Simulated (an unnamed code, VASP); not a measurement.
# CaSe: VASP beside the unnamed code

The input POSCAR:

```
CaSe
1.0
    0.0000000000      2.9675351088      3.0120481354
    2.9675351088      0.0000000000      3.0120481354
    2.9675351088      2.9675351088      0.0000000000
Ca Se
1 1
Direct
    0.0000000000      0.0000000000      0.0000000000
    0.5000000000      0.5000000000      0.5000000000
```

Contents of INCAR.step1:

```
ALGO = Normal
EDIFF = 1E-4
ENCUT = 520
GGA = PE
ISMEAR = 0
LASPH = True
LCHARG = False
LREAL = False
LWAVE = True
NBANDS = 15
NELM = 80
PREC = Accurate
SIGMA = 0.01
```

INCAR.step2

```
ALGO = Normal
EDIFF = 1E-7
ENCUT = 520
ISIF = 2
ISMEAR = 0
ISTART = 1
LASPH = True
LCHARG = False
LMIXTAU = True
LREAL = False
LWAVE = False
METAGGA = R2SCAN
NBANDS = 15
NELM = 80
PREC = Accurate
SIGMA = 0.01
```

File KPOINTS:

```
k-points
0
Gamma
  8 8 8
```

Input for the unnamed code:

```yaml
crystal:
  lattice:
    - [0.0, 2.9675351088, 3.0120481354]
    - [2.9675351088, 0.0, 3.0120481354]
    - [2.9675351088, 2.9675351088, 0.0]
  atoms:
    - { symbol: Ca, position: [0.0, 0.0, 0.0] }
    - { symbol: Se, position: [0.5, 0.5, 0.5] }
kpoints:
  mp_grid: { grid: [8, 8, 8] }
  band_path:
    path:
      - [0.0, 0.0, 0.0]
      - [0.5, 0.0, 0.5]
      - [0.625, 0.25, 0.625]
      - [0.375, 0.375, 0.75]
      - [0.5, 0.5, 0.5]
      - [0.5, 0.25, 0.75]
      - [0.0, 0.5, 0.5]
    npoints: 1
hamiltonian:
  xc: r2scan
scf:
  occupations: { method: fixed }
  n_extra_bands: 4
output:
  forces: true
  stress: true
  eigenvalues: true
  write_density: true
  write_potential: true
  elf: true
  volumetric_format: npy
```

Change from the starting cell: uniaxial_z strain +1.5%.

Alike in both runs: task single point; functional r2SCAN; k mesh 8 × 8 × 8; no spin polarisation.

|  | VASP | unnamed code |
| --- | --- | --- |
| version | VASP 6.6.1 | unnamed code |
| potentials or method | VASP PAW PBE potentials, release 64 (Ca_sv, Se) | plane waves, PAW |
| plane-wave cutoff (eV) | 520 | 500 |
| occupations | gaussian, width 0.01 eV | fixed |
| valence electrons in the cell | 16 | 26 |

|  | VASP | unnamed code | unnamed code less VASP |
| --- | --- | --- | --- |
| gap on the k mesh at the Fermi level (eV) | 2.55 | 2.55 | 0.000 |
| pressure (GPa) | -0.5 | -0.7 | -0.24 |
| traceless stress, the component that is largest in VASP (GPa) | -0.89 | -0.86 | +0.025 |

VASP's potentials were made for PBE, not for r2SCAN. VASP's potentials hold 16 valence electrons a cell and the unnamed code's 26, so a difference there can come from the potentials and not from the codes.

Cost of the runs:

- unnamed code: 5.7 s of wall time on 2 threads of an Arm Neoverse V1, started by `dft run input.yaml --threads 2 --pin off --max-ram 2211MiB --backend cpu --events-out ev --progress --plain --runs-dir out`.

Each run was timed once on a host shared with other jobs, which can slow it. A time includes anything else that the run computed. The unnamed code was a development build.
